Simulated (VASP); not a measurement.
## CrSeS: single point with r2SCAN

CrSeS, a slab with vacuum:

```
CELL_PARAMETERS angstrom
3.15468 0.00000 0.00000
-1.57734 2.73203 0.00000
0.00000 0.00000 29.80980
ATOMIC_POSITIONS crystal
Cr 0.00000 0.00000 0.30461
S 0.33333 0.66667 0.35084
Se 0.66667 0.33333 0.25029
```

| Quantity | Value |
| --- | --- |
| Program | VASP 6.6.1 |
| Task | single point |
| Functional | r2SCAN |
| Potentials or basis | VASP PAW PBE potentials, release 64 (Cr_pv, S, Se) |
| Cutoff | 440 eV |
| k mesh | 6 × 6 × 1 |
| Occupations | fermi-dirac, width 0.02 eV |
| Spin | no spin polarisation |

```json
{
 "Largest force": "0.015 eV/Å",
 "Band gap on the k mesh": "zero (bands 12 and 13 overlap by 0.01 eV)",
 "Work function of the upper face": "5.28 eV",
 "Work function of the lower face": "4.59 eV"
}
```

Forces in eV/Å, atoms in the order of the input:
```
Cr   0.000  0.000  0.004
S    0.000  0.000 -0.015
Se   0.000  0.000  0.011
```

Levels at points of the mesh, in eV from the Fermi level:
```
           k point  band 8  band 9  band 10  band 11  band 12  band 13  band 14  band 15  band 16  band 17
(0.00, 0.00, 0.00)   -3.33   -3.05    -1.03    -1.03    -0.62     0.62     0.62     2.64     3.11     3.11
(0.50, 0.00, 0.00)   -4.18   -3.61    -3.19    -1.56    -1.51     0.02     0.53     2.49     2.61     2.83
```

Wall time 5.6 min on 1 thread of Intel Xeon 8481C, with other jobs on the host, peak memory 0.4 GiB.

Caveat: the k points lie up to 0.38 Å⁻¹ apart; the PAW data sets were made with another functional, which shifts forces and pressure a little; the run has no spin polarisation. Spin polarisation is off, so any magnetic state and its effect on volume and gap are missing.
